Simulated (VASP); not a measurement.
# PtS2 in VASP: further runs, part 3 of 3

VASP 6.6.1.

## (4) Single point, PBE+D3(BJ)

Input file INCAR:

```
SYSTEM = PtS2
  ALGO = Normal
  DIPOL = 0.5 0.5 0.500
  EDIFF = 1E-6
  ENCUT = 520
  GGA = PE
  IDIPOL = 3
  ISIF = 2
  ISMEAR = 0
  IVDW = 12
  LASPH = .True.
  LCHARG = .True.
  LDIPOL = .True.
  LELF = .True.
  LREAL = .False.
  LVACPOTAV = .True.
  LVHAR = .True.
  LWAVE = .False.
  NBANDS = 18
  NELM = 60
  PREC = Accurate
  SIGMA = 0.02
```

Input file KPOINTS:

```
k-points
0
Gamma
  9 9 1
  0 0 0
```

Input file POSCAR:

```
PtS2
1.0
    3.6830000000      0.0000000000      0.0000000000
   -1.8415000000      3.1895715621      0.0000000000
    0.0000000000      0.0000000000     30.8254864268
S Pt
2 1
Direct
    0.6666666667      0.3333333333      0.4611198350
    0.3333333333      0.6666666667      0.5388801650
    0.0000000000      0.0000000000      0.5000000000
```

Potentials or basis: VASP PAW PBE potentials, release 64 (S, Pt).

Launch:

```bash
cat potpaw_PBE.64/S/POTCAR potpaw_PBE.64/Pt/POTCAR > POTCAR
mpirun -np 1 vasp_std > vasp.out
```

OUTCAR:

```text
SYSTEM = PtS2
   EDIFF = 1E-6
   ENCUT = 520
   GGA = PE
   ISIF = 2
   ISMEAR = 0
   IVDW = 12
   LASPH = .True.
   LREAL = .False.
   NELM = 60
   PREC = Accurate
 IVDW          = 12

 ion  position               nearest neighbor table
   1  0.667  0.333  0.461-   3 2.44   3 2.44   3 2.44
   2  0.333  0.667  0.539-   3 2.44   3 2.44   3 2.44
   3  0.000  0.000  0.500-   1 2.44   2 2.44   2 2.44   1 2.44   1 2.44   2 2.44

  LATTYP: Found a hexagonal cell.
 ALAT       =     3.6830000000
 C/A-ratio  =     8.3696677781

  Lattice vectors:

 A1 = (   3.6830000000,   0.0000000000,   0.0000000000)
 A2 = (  -1.8415000000,   3.1895715621,   0.0000000000)
 A3 = (   0.0000000000,   0.0000000000,  30.8254864268)

Analysis of symmetry for initial positions (statically):
=====================================================================
 Subroutine PRICEL returns:
 Original cell was already a primitive cell.

 Routine SETGRP: Setting up the symmetry group for a
 hexagonal supercell.

 Subroutine GETGRP returns: Found 12 space group operations
 (whereof 12 operations were pure point group operations)
 out of a pool of 24 trial point group operations.

The static configuration has the point symmetry D_3d.

Analysis of symmetry for dynamics (positions and initial velocities):
=====================================================================
 Subroutine PRICEL returns:
 Original cell was already a primitive cell.

 Routine SETGRP: Setting up the symmetry group for a
 hexagonal supercell.

 Subroutine GETGRP returns: Found 12 space group operations
 (whereof 12 operations were pure point group operations)
 out of a pool of 24 trial point group operations.

The dynamic configuration has the point symmetry D_3d.

 Subroutine INISYM returns: Found 12 space group operations
 (whereof 12 operations are pure point group operations),
 and found     1 'primitive' translations

----------------------------------------------------------------------------------------

                                     Primitive cell

  volume of cell :     362.1129

  direct lattice vectors                    reciprocal lattice vectors
     3.683000000  0.000000000  0.000000000     0.271517784  0.156760866  0.000000000
    -1.841500000  3.189571562  0.000000000     0.000000000  0.313521732  0.000000000
     0.000000000  0.000000000 30.825486427     0.000000000  0.000000000  0.032440688

  length of vectors
     3.683000000  3.683000000 30.825486427     0.313521732  0.313521732  0.032440688

  position of ions in fractional coordinates (direct lattice)
     0.666666667  0.333333333  0.461119835
     0.333333333  0.666666667  0.538880165
     0.000000000  0.000000000  0.500000000

  ion indices of the primitive-cell ions
   primitive index   ion index
                 1           1
                 2           2
                 3           3

----------------------------------------------------------------------------------------

 KPOINTS: k-points

Automatic generation of k-mesh.
 Grid dimensions read from file:
 generate k-points for:    9    9    1

[... 24 lines left out ...]
  0.444444 -0.000000  0.000000      6.000000
  0.111111  0.111111  0.000000      6.000000
  0.222222  0.111111  0.000000     12.000000
  0.333333  0.111111  0.000000     12.000000
  0.444444  0.111111  0.000000      6.000000
  0.222222  0.222222  0.000000      6.000000
  0.333333  0.222222  0.000000     12.000000
  0.333333  0.333333  0.000000      2.000000
   k-points           NKPTS =     12   k-points in BZ     NKDIM =     12   number of bands    NBANDS=     18
   number of dos      NEDOS =    301   number of ions     NIONS =      3
   total plane-waves  NPLWV = 188160
   dimension x,y,z NGX =    28 NGY =   28 NGZ =  240
   dimension x,y,z NGXF=    56 NGYF=   56 NGZF=  480
   ions per type =               2   1
   NGX,Y,Z   is equivalent  to a cutoff of  12.64, 12.64, 12.94 a.u.
   NGXF,Y,Z  is equivalent  to a cutoff of  25.28, 25.28, 25.89 a.u.
 SYSTEM =  PtS2
   PREC   = accura    normal or accurate (medium, high low for compatibility)
   ISTART =      0    job   : 0-new  1-cont  2-samecut
   ICHARG =      2    charge: 1-file 2-atom 10-const
   ISPIN  =      1    spin polarized calculation?
   LNONCOLLINEAR =      F non collinear calculations
   LSORBIT =      F    spin-orbit coupling
   LASPH  =      T    aspherical Exc in radial PAW
   ENCUT  =  520.0 eV  38.22 Ry    6.18 a.u.   6.85  6.85 57.31*2*pi/ulx,y,z
   NELM   =     60;   NELMIN=  2; NELMDL= -5     # of ELM steps
   EDIFF  = 0.1E-05   stopping-criterion for ELM
   LREAL  =      F    real-space projection
   EDIFFG = 0.1E-04   stopping-criterion for IOM
   NSW    =      0    number of steps for IOM
   IBRION =     -1    ionic relax: 0-MD 1-quasi-New 2-CG
   NFREE  =      0    steps in history (QN), initial steepest desc. (CG)
   ISIF   =      2    stress and relaxation
   ISYM   =      2    0-nonsym 1-usesym 2-fastsym
   POTIM  = 0.5000    time-step for ionic-motion
   TEBEG  =    0.0;   TEEND  =   0.0 temperature during run
   PSTRESS=    0.0 pullay stress
   NELECT =      22.0000    total number of electrons
   NUPDOWN=      -1.0000    fix difference up-down
   EMIN   =  10.00;   EMAX   =-10.00  energy-range for DOS
   EFERMI =   0.00;   METHOD = LEGACY
   ISMEAR =     0;   SIGMA  =   0.02  broadening in eV -4-tet -1-fermi 0-gaus
   EFERMI_NEDOS =   21; number of points for ismear=-14 and -15
   IALGO  =     38    algorithm
   IMIX   =      4    mixing-type and parameters
     AMIX     =   0.40;   BMIX     =  1.00
     AMIX_MAG =   1.60;   BMIX_MAG =  1.00
  volume/ion in A,a.u.               =     120.70       814.55
  Fermi-wavevector in a.u.,A,eV,Ry     =   0.643578  1.216186  5.635430  0.414192
  Thomas-Fermi vector in A             =   1.710623
   LORBIT       =      0    0 simple, 1 ext, 2 COOP (PROOUT), +10 PAW based schemes
   GGA     = PE    functional components
   LHFCALC =     F    Hartree Fock is set to
   AEXX    =    0.0000 exact exchange contribution
   IVDW    =    12    specifies the selected vdW correction
   LEPSILON=     F    determine dielectric tensor
   LRPA    =     F    only Hartree local field effects (RPA)
 non-spin polarized calculation
 Gauss-broadening in eV      SIGMA  =   0.02
  energy-cutoff  :      520.00
  volume of cell :      362.11
 maximum number of plane-waves:      9789
 NGX is ok and might be reduce to    28

 dipolmoment           0.000000      0.000000      0.000000 electrons x Angstroem

 number of electron      22.0000003 magnetization

 dipolmoment           0.000000      0.000000     -0.000000 electrons x Angstroem

 Free energy of the ion-electron system (eV)
  ---------------------------------------------------
  ext. energy  EPLUGINS =         0.00000000
  ---------------------------------------------------
  free energy    TOTEN  =       -15.37592288 eV

  energy without entropy =      -15.37592288  energy(sigma->0) =      -15.37592288

 E-fermi :  -4.4441     XC(G=0):  -2.0808

 val. band max:       -4.5500167927   @ k =   0.2222   0.1111   0.0000
 cond. band min:      -2.8830460240   @ k =   0.2222  -0.0000   0.0000
 fundamental gap:      1.6669707687
 Fermi energy:        -4.4440864763

 k-point     1 :       0.0000    0.0000    0.0000
  band No.  band energies     occupation
      1     -18.1801      2.00000
      2     -16.0486      2.00000
      3      -9.8350      2.00000
      4      -9.8350      2.00000
      5      -9.2689      2.00000
      6      -7.1777      2.00000
[... 229 lines left out ...]
      5      -9.2918      2.00000
      6      -7.7651      2.00000
[... 10 lines left out ...]
     17       4.6084      0.00000
     18       4.6717      0.00000

------------------------ aborting loop because EDIFF is reached ----------------------------------------

 Edisp (eV)   -0.76730

 E8    (eV) :    -0.3307

  FORCE on cell =-STRESS in cart. coord.  units (eV):
  Direction    XX          YY          ZZ          XY          YZ          ZX
  --------------------------------------------------------------------------------------
  -------------------------------------------------------------------------------------
  Total      -3.81532    -3.81532    -1.01880    -0.00000     0.00000     0.00000
  in kB     -16.88098   -16.88098    -4.50769    -0.00000     0.00000     0.00000
  external pressure =      -12.76 kB  Pullay stress =        0.00 kB

 VOLUME and BASIS-vectors are now :
 -----------------------------------------------------------------------------
  energy-cutoff  :      520.00
  volume of cell :      362.11
      direct lattice vectors                 reciprocal lattice vectors
     3.683000000  0.000000000  0.000000000     0.271517784  0.156760866  0.000000000
    -1.841500000  3.189571562  0.000000000     0.000000000  0.313521732  0.000000000
     0.000000000  0.000000000 30.825486427     0.000000000  0.000000000  0.032440688

 POSITION                                       TOTAL-FORCE (eV/Angst)
 -----------------------------------------------------------------------------------
      1.84150      1.06319     14.21424        -0.000000      0.000000      0.413593
     -0.00000      2.12638     16.61124         0.000000     -0.000000     -0.413593
      0.00000      0.00000     15.41274         0.000000      0.000000      0.000000
 -----------------------------------------------------------------------------------
    total drift:                                0.000000      0.000000     -0.000000

  FREE ENERGIE OF THE ION-ELECTRON SYSTEM (eV)
  ---------------------------------------------------
  free  energy   TOTEN  =       -16.1432219856 eV

  energy  without entropy=      -16.1432219856  energy(sigma->0) =      -16.14322199

 vacuum level on the upper side and lower side of the slab         1.850         1.850
```

Wall time 91 s (1 thread of Intel Xeon Platinum 8559C (Emerald Rapids), shared host); peak memory 0.48 GiB.

What came out:

```
Free energy                : -16.1432 eV
Largest force              : 0.414 eV/Å
Band gap on the k mesh     : 1.67 eV (least direct gap 1.68 eV)
Dispersion energy per atom : -0.256 eV
```

Forces in eV/Å, atoms in the order of the input:
```
S    0.000  0.000  0.414
S    0.000  0.000 -0.414
Pt   0.000  0.000  0.000
```

Caveat: spin-orbit coupling is left out, which moves the levels of the heavy elements.

## (5) Single point, PBE+D3(BJ)

Input file INCAR:

```
PREC = Accurate
ENCUT = 520
EDIFF = 1E-6
ISMEAR = 0
SIGMA = 0.02
LREAL = False
LASPH = True
NELM = 60
ALGO = Normal
ISIF = 2
LWAVE = False
LCHARG = False
LDIPOL = True
IDIPOL = 3
DIPOL = 0.5 0.5 0.500
GGA = PE
IVDW = 12
NBANDS = 18
```

Input file KPOINTS:

```
regular mesh
0
Gamma
  9 9 1
```

Input file POSCAR:

```
PtS2
1.0
    3.6830000000      0.0000000000      0.0000000000
   -1.8415000000      3.1895715621      0.0000000000
    0.0000000000      0.0000000000     30.8254864268
S Pt
2 1
Direct
    0.6666666667      0.3333333333      0.4597086650
    0.3333333333      0.6666666667      0.5402913350
    0.0000000000      0.0000000000      0.5000000000
```

Launch:

```bash
cat potpaw_PBE.64/S/POTCAR potpaw_PBE.64/Pt/POTCAR > POTCAR
mpirun -np 1 vasp_std > vasp.out
```

Wall time 84 s (1 thread of Intel Xeon Platinum 8559C (Emerald Rapids), shared host); peak memory 0.48 GiB.

It converged, with:

| Item | Value |
| --- | --- |
| Free energy | -16.0870 eV |
| Largest force | 0.874 eV/Å |
| Band gap on the k mesh | 1.68 eV (least direct gap 1.70 eV) |
| Dispersion energy per atom | -0.254 eV |

Forces in eV/Å, atoms in the order of the input:
```
S    0.000  0.000  0.874
S    0.000  0.000 -0.874
Pt   0.000  0.000  0.000
```

Levels at points of the mesh, in eV from the valence-band top:
```tsv
k point	band 7	band 8	band 9	band 10	band 11	band 12	band 13	band 14	band 15	band 16
(0.00, 0.00, 0.00)	-2.47	-0.69	-0.46	-0.24	-0.24	2.94	2.94	5.25	5.96	6.19
```

Caveat: spin-orbit coupling is left out, which moves the levels of the heavy elements.

## (6) The runs side by side

| cell | gap on the mesh (eV) | largest force (eV/Å) |
| --- | --- | --- |
| as given, atomic positions A | 1.66 | 1.09 |
| as given, atomic positions B | 1.61 | 1.50 |
| as given, atomic positions C | 1.67 | 0.41 |
| as given, atomic positions D | 1.68 | 0.87 |

Alike in all rows: task single point; level PBE+D3(BJ); potentials or basis VASP PAW PBE potentials, release 64 (S, Pt); no spin polarisation; k mesh 9 × 9 × 1; cutoff (eV) 520; smearing gaussian 0.02 eV.

Caveats: spin-orbit coupling is left out, which moves the levels of the heavy elements.

Absolute energies hang on the potentials; compare differences alone.
